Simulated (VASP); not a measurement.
Here is a VASP 6.6.1 calculation.

File POSCAR:

```
PtSe
1.0
    0.0000000000      2.7984111300      2.7984111300
    2.7984111300      0.0000000000      2.7984111300
    2.7984111300      2.7984111300      0.0000000000
Pt Se
1 1
Direct
    0.5000000000      0.5000000000      0.5000000000
    0.0000000000      0.0000000000      0.0000000000
```

File INCAR.step1:

```
SYSTEM = PtSe
PREC = Accurate
ENCUT = 550
ISMEAR = 0
SIGMA = 0.05
LREAL = .FALSE.
LASPH = .TRUE.
NELM = 200
ISPIN = 2
MAGMOM = 0.09 0.05
LMAXMIX = 4
LDAU = .TRUE.
LDAUTYPE = 1
LDAUL = 2 -1
LDAUU = 4 0
LDAUJ = 0.5 0
NBANDS = 19
GGA = PE
ALGO = Normal
EDIFF = 1E-5
LWAVE = .TRUE.
LCHARG = .FALSE.
GGA_COMPAT = .FALSE.
```

The input INCAR.step2:

```
SYSTEM = PtSe
PREC = Accurate
ENCUT = 550
EDIFF = 1E-6
ISMEAR = 0
SIGMA = 0.05
LREAL = .FALSE.
LASPH = .TRUE.
NELM = 200
ALGO = Normal
ISIF = 2
LWAVE = .FALSE.
LCHARG = .TRUE.
ISPIN = 2
MAGMOM = 0.09 0.05
LORBIT = 11
LMAXMIX = 4
LDAU = .TRUE.
LDAUTYPE = 1
LDAUL = 2 -1
LDAUU = 4 0
LDAUJ = 0.5 0
LDAUPRINT = 1
METAGGA = R2SCAN
LMIXTAU = .TRUE.
LELF = .TRUE.
LVHAR = .TRUE.
NBANDS = 19
ISTART = 1
GGA_COMPAT = .FALSE.
```

KPOINTS

```
regular mesh
0
G
  6 6 6
  0 0 0
```

Potentials or basis: VASP PAW PBE potentials, release 64 (Pt, Se).

Launch:

```bash
$ cat potpaw_PBE.64/Pt/POTCAR potpaw_PBE.64/Se/POTCAR > POTCAR
$ cp INCAR.step1 INCAR
$ mpirun -np 1 vasp_std > vasp.out
$ cp INCAR.step2 INCAR
$ mpirun -np 1 vasp_std > vasp.out
```

Problem. Estimate the site moments.

Solution. Pt +0.25; Se +0.09 μB.

Problem. Predict the pressure.

Solution. -17.3 GPa.

Problem. Predict the net moment.

Solution. 0.39 μB per cell.

Eigenvalues of the final occupation matrices:
```tsv
site	spin	trace	eigenvalues
site 1 d	1	4.32	0.78 0.78 0.92 0.92 0.92
site 1 d	2	4.09	0.67 0.67 0.92 0.92 0.92
```

Caveat: the cell stands under tension; a moment this small can come from the mesh or the smearing; the PAW data sets were made with another functional, which shifts forces and pressure a little; spin-orbit coupling is left out, which moves the levels of the heavy elements.

The r2SCAN+U single point behind this (2 atoms in its input) took 4.5 min on one MPI rank of Intel Xeon 8481C. The host was shared with other jobs, which can slow a run.
